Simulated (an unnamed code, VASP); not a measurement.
# Two plane-wave programs on BiIr

Contents of INCAR:

```
  PREC = Accurate
  ENCUT = 420
  EDIFF = 1E-8
  ISMEAR = -1
  SIGMA = 0.08
  LREAL = False
  LASPH = True
  NELM = 120
  ALGO = Normal
  ISIF = 2
  LWAVE = False
  LCHARG = False
  GGA = PE
  LEFG = True
  NBANDS = 23
  GGA_COMPAT = False
```

File KPOINTS:

```
Automatic mesh
0
Gamma
  12 12 12
```

The input POSCAR:

```
BiIr
1.0
    0.0000000000      2.8687882197      2.8125374703
    2.8687882197      0.0000000000      2.8125374703
    2.8687882197      2.8687882197      0.0000000000
Ir Bi
1 1
Direct
    0.0000000000      0.0000000000      0.0000000000
    0.5000000000      0.5000000000      0.5000000000
```

Input for the unnamed code:

```yaml
crystal:
  lattice:
    - [0.0, 2.8687882197, 2.8125374703]
    - [2.8687882197, 0.0, 2.8125374703]
    - [2.8687882197, 2.8687882197, 0.0]
  atoms:
    - { symbol: Ir, position: [0.0, 0.0, 0.0] }
    - { symbol: Bi, position: [0.5, 0.5, 0.5] }
kpoints:
  mp_grid: { grid: [12, 12, 12] }
scf:
  occupations: { method: fermi_dirac, width: 0.08 }
hamiltonian:
  xc: pbe
  pseudopotentials: { kind: paw }
output:
  forces: true
  stress: true
  eigenvalues: true
  efg: { contact_densities: true }
```

Change from the starting cell: x and y stretched by +2 %, z held, PAW files.

Alike in both runs: task electric field gradients; functional PBE; k mesh 12 × 12 × 12; occupations fermi-dirac, width 0.08 eV; no spin polarisation.

```csv
,VASP,unnamed code
version,VASP 6.6.1,unnamed code
potentials or method,"VASP PAW PBE potentials, release 64 (Ir_sv_GW, Bi_d)","PAW with the unnamed code's default frozen-core files, scalar-relativistic"
plane-wave cutoff (eV),420,420
valence electrons in the cell,32,32
```

The unnamed code gave:

```
size of Vzz on the site where it differs most (V/Å²) : 11.7
```

Question: What did VASP give for the same quantities?

Answer: Size of Vzz on the site where it differs most (V/Å²): 22.0.

The functional is the same, so the differences come from potentials, cutoffs and numerics.

Spin-orbit coupling is off throughout.
